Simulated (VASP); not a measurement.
# SmTa3Cl2 (I4/mmm) in VASP: relaxation of cell and atoms with PBE

Aim: the relaxation of cell and atoms of SmTa3Cl2 with PBE.

Program: VASP 6.6.1. These are calculated values, not measurements. Logs are shortened: lines on timing, memory, paths and dates and some standing lists are left out, and cuts for length are marked.

## (1) The cell of the first run

Symmetry: I4/mmm, No. 139, tetragonal system. Conventional cell: a = 6.250 Å, b = 6.250 Å, c = 8.026 Å, α = 90.00°, β = 90.00°, γ = 90.00°. Sm (site symmetry 4/mmm) has 2 Cl at 2.22 Å within 2.9 Å. Within 4.1 Å of Ta (site symmetry -4m2) lie 4 Cl at 3.13 Å and 4 Sm at 3.71 Å and 6 Ta at 3.71 to 4.01 Å. Within 2.4 Å of Ta (site symmetry 4/mmm) lie 2 Cl at 1.79 Å. Within 2.4 Å of Cl (site symmetry 4mm) lie 1 Ta at 1.79 Å and 1 Sm at 2.22 Å.

The cell was generated, and may not be a known phase.

## (2) Relaxation of cell and atoms, PBE

Input file INCAR:

```
SYSTEM = SmTa3Cl2
ALGO     = Normal         ! electronic algorithm
EDIFF    = 1E-7           ! SCF threshold, eV
EDIFFG   = -0.08          ! ionic threshold
ENCUT    = 500            ! plane-wave cutoff, eV
GGA      = PE             ! functional
GGA_COMPAT= .False.      
IBRION   = 2              ! ionic algorithm
ISIF     = 3              ! what is computed and relaxed
ISMEAR   = 0              ! smearing method
LASPH    = .True.         ! aspherical terms in the spheres
LCHARG   = .False.        ! write CHGCAR
LMAXMIX  = 6              ! l up to which the mixer works
LREAL    = .False.        ! projectors in reciprocal space
LWAVE    = .False.        ! write WAVECAR
NELM     = 200            ! most SCF steps
NELMIN   = 4            
NSW      = 36             ! ionic steps
PREC     = Accurate       ! precision mode
SIGMA    = 0.2            ! smearing width, eV
```

Input file KPOINTS:

```
k-points
0
Gamma
  4 4 4
  0 0 0
```

Input file POSCAR:

```
SmTa3Cl2
1.0
   -3.1248878700      3.1248878700      4.0129790300
    3.1248878700     -3.1248878700      4.0129790300
    3.1248878700      3.1248878700     -4.0129790300
Sm Ta Cl
1 3 2
Direct
    0.0000000000      0.0000000000      0.0000000000
    0.7500000000      0.2500000000      0.5000000000
    0.2500000000      0.7500000000      0.5000000000
    0.5000000000      0.5000000000      0.0000000000
    0.2769698600      0.2769698600      0.0000000000
    0.7230301400      0.7230301400      0.0000000000
```

Potentials or basis: VASP PAW PBE potentials, release 64 (Sm_3, Ta_pv, Cl), 4f in core.

Command:

```console
$ cat potpaw_PBE.64/Sm_3/POTCAR potpaw_PBE.64/Ta_pv/POTCAR potpaw_PBE.64/Cl/POTCAR > POTCAR
$ mpirun -np 1 vasp_std > vasp.out
```

OUTCAR:

```text
SYSTEM = SmTa3Cl2
   EDIFF = 1E-7
   EDIFFG = -0.08
   ENCUT = 500
   GGA = PE
   IBRION = 2
   ISIF = 3
   ISMEAR = 0
   LASPH = .True.
   LREAL = .False.
   NELM = 200
   NELMIN = 4
   NSW = 36
   PREC = Accurate

 ion  position               nearest neighbor table
   1  0.000  0.000  0.000-   5 2.22   6 2.22
   2  0.750  0.250  0.500-   5 3.13   6 3.13   5 3.13   6 3.13
   3  0.250  0.750  0.500-   5 3.13   6 3.13   5 3.13   6 3.13
   4  0.500  0.500  0.000-   5 1.79   6 1.79
   5  0.277  0.277  0.000-   4 1.79   1 2.22   3 3.13   2 3.13   3 3.13   2 3.13
   6  0.723  0.723  0.000-   4 1.79   1 2.22   3 3.13   2 3.13   2 3.13   3 3.13

  LATTYP: Found a body centered tetragonal cell.
 ALAT       =     6.2497757400
 C/A-ratio  =     1.2841993687

  Lattice vectors:

 A1 = (  -3.1248878700,   3.1248878700,   4.0129790300)
 A2 = (   3.1248878700,  -3.1248878700,   4.0129790300)
 A3 = (   3.1248878700,   3.1248878700,  -4.0129790300)

Analysis of symmetry for initial positions (statically):
=====================================================================
 Subroutine PRICEL returns:
 Original cell was already a primitive cell.

 Routine SETGRP: Setting up the symmetry group for a
 body centered tetragonal supercell.

 Subroutine GETGRP returns: Found 16 space group operations
 (whereof 16 operations were pure point group operations)
 out of a pool of 16 trial point group operations.

The static configuration has the point symmetry D_4h.

Analysis of symmetry for dynamics (positions and initial velocities):
=====================================================================
 Subroutine PRICEL returns:
 Original cell was already a primitive cell.

 Routine SETGRP: Setting up the symmetry group for a
 body centered tetragonal supercell.

 Subroutine GETGRP returns: Found 16 space group operations
 (whereof 16 operations were pure point group operations)
 out of a pool of 16 trial point group operations.

The dynamic configuration has the point symmetry D_4h.

 Subroutine INISYM returns: Found 16 space group operations
 (whereof 16 operations are pure point group operations),
 and found     1 'primitive' translations

----------------------------------------------------------------------------------------

                                     Primitive cell

  volume of cell :     156.7457

  direct lattice vectors                    reciprocal lattice vectors
    -3.124887870  3.124887870  4.012979030     0.000000000  0.160005741  0.124595717
     3.124887870 -3.124887870  4.012979030     0.160005741  0.000000000  0.124595717
     3.124887870  3.124887870 -4.012979030     0.160005741  0.160005741  0.000000000

  length of vectors
     5.969409443  5.969409443  5.969409443     0.202795291  0.202795291  0.226282289

  position of ions in fractional coordinates (direct lattice)
     0.000000000  0.000000000  0.000000000
     0.750000000  0.250000000  0.500000000
     0.250000000  0.750000000  0.500000000
     0.500000000  0.500000000  0.000000000
     0.276969860  0.276969860  0.000000000
     0.723030140  0.723030140  0.000000000

  ion indices of the primitive-cell ions
   primitive index   ion index
                 1           1
                 2           2
                 3           3
                 4           4
                 5           5
                 6           6

----------------------------------------------------------------------------------------

 KPOINTS: k-points

Automatic generation of k-mesh.
 Grid dimensions read from file:
 generate k-points for:    4    4    4

 Generating k-lattice:

  Cartesian coordinates                     Fractional coordinates (reciprocal lattice)
     0.000000000  0.040001435  0.031148929     0.250000000  0.000000000 -0.000000000
     0.040001435  0.000000000  0.031148929     0.000000000  0.250000000 -0.000000000
     0.040001435  0.040001435  0.000000000     0.000000000  0.000000000  0.250000000

  Length of vectors
     0.050698823  0.050698823  0.056570572

  Shift w.r.t. Gamma in fractional coordinates (k-lattice)
     0.000000000  0.000000000  0.000000000

 Subroutine IBZKPT returns following result:
 ===========================================

 Found     13 irreducible k-points:

 Following reciprocal coordinates:
            Coordinates               Weight
  0.000000  0.000000  0.000000      1.000000
  0.250000  0.000000  0.000000      8.000000
  0.500000  0.000000  0.000000      4.000000
  0.250000  0.250000  0.000000      8.000000
  0.500000  0.250000  0.000000     16.000000
 -0.250000  0.250000  0.000000      4.000000
  0.500000  0.500000  0.000000      2.000000
  0.250000  0.250000  0.250000      2.000000
 -0.250000  0.250000  0.250000      4.000000
  0.500000  0.500000  0.250000      4.000000
 -0.250000  0.500000  0.250000      8.000000
 -0.250000 -0.250000  0.250000      2.000000
  0.500000  0.500000  0.500000      1.000000
   k-points           NKPTS =     13   k-points in BZ     NKDIM =     13   number of bands    NBANDS=     34
   number of dos      NEDOS =    301   number of ions     NIONS =      6
   total plane-waves  NPLWV = 110592
   dimension x,y,z NGX =    48 NGY =   48 NGZ =   48
   dimension x,y,z NGXF=    96 NGYF=   96 NGZF=   96
   ions per type =               1   3   2
   NGX,Y,Z   is equivalent  to a cutoff of  13.37, 13.37, 13.37 a.u.
   NGXF,Y,Z  is equivalent  to a cutoff of  26.74, 26.74, 26.74 a.u.
 SYSTEM =  SmTa3Cl2
   PREC   = accura    normal or accurate (medium, high low for compatibility)
   ISTART =      0    job   : 0-new  1-cont  2-samecut
   ICHARG =      2    charge: 1-file 2-atom 10-const
   ISPIN  =      1    spin polarized calculation?
   LNONCOLLINEAR =      F non collinear calculations
   LSORBIT =      F    spin-orbit coupling
   LASPH  =      T    aspherical Exc in radial PAW
   ENCUT  =  500.0 eV  36.75 Ry    6.06 a.u.  10.88 10.88 10.88*2*pi/ulx,y,z
   NELM   =    200;   NELMIN=  4; NELMDL= -5     # of ELM steps
   EDIFF  = 0.1E-06   stopping-criterion for ELM
   LREAL  =      F    real-space projection
   EDIFFG = -.8E-01   stopping-criterion for IOM
   NSW    =     36    number of steps for IOM
   IBRION =      2    ionic relax: 0-MD 1-quasi-New 2-CG
   NFREE  =      1    steps in history (QN), initial steepest desc. (CG)
   ISIF   =      3    stress and relaxation
   ISYM   =      2    0-nonsym 1-usesym 2-fastsym
   POTIM  = 0.5000    time-step for ionic-motion
   TEBEG  =    0.0;   TEEND  =   0.0 temperature during run
   PSTRESS=    0.0 pullay stress
   NELECT =      58.0000    total number of electrons
   NUPDOWN=      -1.0000    fix difference up-down
   EMIN   =  10.00;   EMAX   =-10.00  energy-range for DOS
   EFERMI =   0.00;   METHOD = LEGACY
   ISMEAR =     0;   SIGMA  =   0.20  broadening in eV -4-tet -1-fermi 0-gaus
   EFERMI_NEDOS =   21; number of points for ismear=-14 and -15
   IALGO  =     38    algorithm
   IMIX   =      4    mixing-type and parameters
     AMIX     =   0.40;   BMIX     =  1.00
     AMIX_MAG =   1.60;   BMIX_MAG =  1.00
  volume/ion in A,a.u.               =      26.12       176.30
  Fermi-wavevector in a.u.,A,eV,Ry     =   1.175309  2.221013 18.794440  1.381352
  Thomas-Fermi vector in A             =   2.311692
   LORBIT       =      0    0 simple, 1 ext, 2 COOP (PROOUT), +10 PAW based schemes
   GGA     = PE    functional components
   LHFCALC =     F    Hartree Fock is set to
   AEXX    =    0.0000 exact exchange contribution
   IVDW    =     0    specifies the selected vdW correction
   LEPSILON=     F    determine dielectric tensor
   LRPA    =     F    only Hartree local field effects (RPA)
 conjugate gradient relaxation of ions
 non-spin polarized calculation
 Gauss-broadening in eV      SIGMA  =   0.20
  energy-cutoff  :      500.00
  volume of cell :      156.75
 maximum number of plane-waves:      4014
 NGX is ok and might be reduce to    48

--------------------------------------- Ionic step        1  -------------------------------------------

 number of electron      58.0000000 magnetization

 Free energy of the ion-electron system (eV)
  ---------------------------------------------------
  ext. energy  EPLUGINS =         0.00000000
  ---------------------------------------------------
  free energy    TOTEN  =       -22.83110355 eV

  energy without entropy =      -22.62236683  energy(sigma->0) =      -22.72673519

------------------------ aborting loop because EDIFF is reached ----------------------------------------

  FORCE on cell =-STRESS in cart. coord.  units (eV):
  Direction    XX          YY          ZZ          XY          YZ          ZX
  --------------------------------------------------------------------------------------
  -------------------------------------------------------------------------------------
  Total      -15.1298249    -15.1298249    119.2185068      0.0000000     -0.0000000      0.0000000
  in kB     -154.6495738   -154.6495738   1218.5925044      0.0000000     -0.0000000      0.0000000
  external PRESSURE =     303.0977856 kB  Pullay stress =       0.0000000 kB
[... 101 lines left out ...]
  FREE ENERGIE OF THE ION-ELECTRON SYSTEM (eV)
  ---------------------------------------------------
  free  energy   TOTEN  =       -28.5038167433 eV

  energy  without entropy=      -28.2022153723  energy(sigma->0) =      -28.35301606

 E-fermi :   3.7055     XC(G=0):  -9.8326

 val. band max:        3.6862414232   @ k =  -0.2500   0.2500   0.0000
 cond. band min:       3.7264532420   @ k =   0.2500   0.2500   0.0000
 fundamental gap:      0.0402118188
 Fermi energy:         3.7055388582

 k-point     1 :       0.0000    0.0000    0.0000
  band No.  band energies     occupation
      1     -37.8001      2.00000
      2     -32.2100      2.00000
      3     -32.2100      2.00000
      4     -32.1135      2.00000
      5     -32.1135      2.00000
      6     -31.8196      2.00000
[... 470 lines left out ...]
     33       4.9026      0.00000
     34       4.9026      0.00000

 E-fermi :   4.0660     XC(G=0): -10.0418

 val. band max:        4.0609144171   @ k =  -0.2500   0.2500   0.0000
 cond. band min:       4.1274921905   @ k =   0.0000   0.0000   0.0000
 fundamental gap:      0.0665777734
 Fermi energy:         4.0659876765

 k-point     1 :       0.0000    0.0000    0.0000
  band No.  band energies     occupation
      1     -37.2383      2.00000
      2     -31.8393      2.00000
      3     -31.8393      2.00000
      4     -31.6898      2.00000
      5     -31.6898      2.00000
      6     -31.3833      2.00000
[... 470 lines left out ...]
     33       5.1828      0.00000
     34       5.1828      0.00000

[... ionic steps 4 to 28 ...]

--------------------------------------- Ionic step       29  -------------------------------------------

 number of electron      57.9999998 magnetization

------------------------ aborting loop because EDIFF is reached ----------------------------------------

  FORCE on cell =-STRESS in cart. coord.  units (eV):
  Direction    XX          YY          ZZ          XY          YZ          ZX
  --------------------------------------------------------------------------------------
  -------------------------------------------------------------------------------------
  Total       -0.9827889     -0.9827889     -0.6440638      0.0000000      0.0000000      0.0000000
  in kB      -13.0648625    -13.0648625     -8.5619663      0.0000000      0.0000000      0.0000000
  external PRESSURE =     -11.5638971 kB  Pullay stress =       0.0000000 kB
[... 65 lines left out ...]
  energy  without entropy=      -39.3194730521  energy(sigma->0) =      -39.38796318

--------------------------------------- Ionic step       31  -------------------------------------------

 number of electron      57.9999997 magnetization

 Free energy of the ion-electron system (eV)
  ---------------------------------------------------
  ext. energy  EPLUGINS =         0.00000000
  ---------------------------------------------------
  free energy    TOTEN  =       -39.45862798 eV

  energy without entropy =      -39.32219417  energy(sigma->0) =      -39.39041107

 E-fermi :   6.3102     XC(G=0): -11.3873

 val. band max:        6.2988240123   @ k =   0.5000   0.0000   0.0000
 cond. band min:       6.3640796994   @ k =   0.5000   0.2500   0.0000
 fundamental gap:      0.0652556871
 Fermi energy:         6.3102400094

 k-point     1 :       0.0000    0.0000    0.0000
  band No.  band energies     occupation
      1     -34.4681      2.00000
      2     -29.2129      2.00000
      3     -29.2129      2.00000
      4     -29.0739      2.00000
      5     -29.0739      2.00000
      6     -29.0647      2.00000
[... 503 lines left out ...]
  FREE ENERGIE OF THE ION-ELECTRON SYSTEM (eV)
  ---------------------------------------------------
  free  energy   TOTEN  =       -39.4586279753 eV

  energy  without entropy=      -39.3221941743  energy(sigma->0) =      -39.39041107

 reached required accuracy - stopping structural energy minimisation
```

Run time: 33 min. Hardware: 1 thread of Intel Xeon 6975P-C (Granite Rapids), shared host; peak memory 0.4 GiB.

What came out:

```
Free energy                           : -39.4586 eV
Relaxed volume                        : 19.88 Å³/atom
Relaxed cell                          : a = 6.081 Å, b = 6.081 Å, c = 6.081 Å, α = 132.67°, β = 132.67°, γ = 69.17°
Space group after relaxing (to 0.1 Å) : I4/mmm (No. 139)
Energy gained by relaxing             : 2771.3 meV/atom
Ionic steps                           : 31
Pressure after relaxing               : 0.1 GPa
Largest force after relaxing          : 0.077 eV/Å
Band gap on the k mesh                : zero (bands 29 and 30 overlap by 1.02 eV)
```

Forces on the atoms (eV/Å):
```
Sm   0.000  0.000  0.000
Ta   0.000  0.000  0.000
Ta   0.000  0.000  0.000
Ta   0.000  0.000  0.000
Cl   0.000  0.000  0.077
Cl   0.000  0.000 -0.077
```

Stress tensor (GPa, compression positive):
```
 0.17  0.00  0.00
 0.00  0.17  0.00
 0.00  0.00 -0.10
```

Step by step:
| step | energy change (eV) | largest force (eV/Å) | pressure (GPa) | volume (Å³) |
| --- | --- | --- | --- | --- |
| 1 | 0.0000 | 18.6882 | 30.31 | 156.75 |
| 2 | -4.5228 | 1.3503 | -15.11 | 236.85 |
| 3 | -5.6727 | 2.1580 | -13.00 | 229.56 |
| 4 | -6.1470 | 2.5658 | -12.07 | 224.95 |
| 5 | -6.8528 | 4.1023 | -10.06 | 212.10 |
| 6 | -6.6646 | 9.7429 | -4.95 | 187.32 |
| 7 | -6.6248 | 6.3263 | -7.66 | 203.37 |
| 8 | -6.5868 | 5.7051 | -8.25 | 206.96 |
| 9 | -12.9568 | 0.0047 | -13.88 | 165.40 |
| 10 | -13.3859 | 0.8847 | -10.97 | 156.85 |
| 11 | -12.9655 | 2.1342 | 24.49 | 114.72 |
| 12 | -14.2609 | 1.3728 | -0.28 | 135.48 |
| 13 | -14.7426 | 2.0516 | 2.29 | 128.24 |
| 14 | -14.8293 | 0.8133 | 0.92 | 130.18 |
| 15 | -14.8878 | 0.6634 | -0.88 | 131.86 |
| 16 | -14.9237 | 0.6022 | -3.52 | 134.63 |
| 17 | -14.9531 | 0.6318 | -3.42 | 134.21 |
| 18 | -15.0541 | 0.8090 | -3.21 | 132.92 |
| 19 | -15.3279 | 1.2447 | -3.08 | 130.29 |
| 20 | -16.0098 | 1.5977 | -2.78 | 124.78 |
| 21 | -14.7837 | 5.3268 | 15.41 | 112.75 |
| 22 | -16.0636 | 2.0571 | -1.74 | 123.06 |
| 23 | -16.4221 | 1.2975 | 1.93 | 118.03 |
| 24 | -16.4373 | 0.3603 | 2.79 | 117.46 |
| 25 | -16.4436 | 0.7102 | 2.45 | 117.65 |
| 26 | -16.5044 | 0.5817 | 1.67 | 118.17 |
| 27 | -16.6081 | 0.2786 | -0.29 | 119.70 |
| 28 | -16.6214 | 0.1773 | -1.02 | 120.39 |
| 29 | -16.6217 | 0.1603 | -1.16 | 120.52 |
| 30 | -16.6253 | 0.1285 | -0.69 | 120.04 |
| 31 | -16.6275 | 0.0768 | 0.08 | 119.28 |

Final structure:
```cif
data_structure
_symmetry_space_group_name_H-M 'P 1'
_symmetry_Int_Tables_number 1
_cell_length_a 6.0807
_cell_length_b 6.0807
_cell_length_c 6.0807
_cell_angle_alpha 132.673
_cell_angle_beta 132.673
_cell_angle_gamma 69.169
_cell_volume 119.28
loop_
_atom_site_label
_atom_site_type_symbol
_atom_site_fract_x
_atom_site_fract_y
_atom_site_fract_z
_atom_site_occupancy
Sm1 Sm 0.00000 0.00000 0.00000 1
Ta1 Ta 0.75000 0.25000 0.50000 1
Ta2 Ta 0.25000 0.75000 0.50000 1
Ta3 Ta 0.50000 0.50000 0.00000 1
Cl1 Cl 0.26304 0.26304 0.00000 1
Cl2 Cl 0.73696 0.73696 0.00000 1
```

Caveat: the volume moved by over 15 % at a fixed basis, so the end points are rough; spin-orbit coupling is left out, which moves the levels of the heavy elements; the 4f electrons are frozen in the core, so they carry no moment and show no levels; the run has no spin polarisation; the relaxation stopped at a loose force limit of 0.08 eV/Å, so its end isn't a converged minimum.

The gap in the log of VASP goes by the Fermi energy; the results here count the filled bands.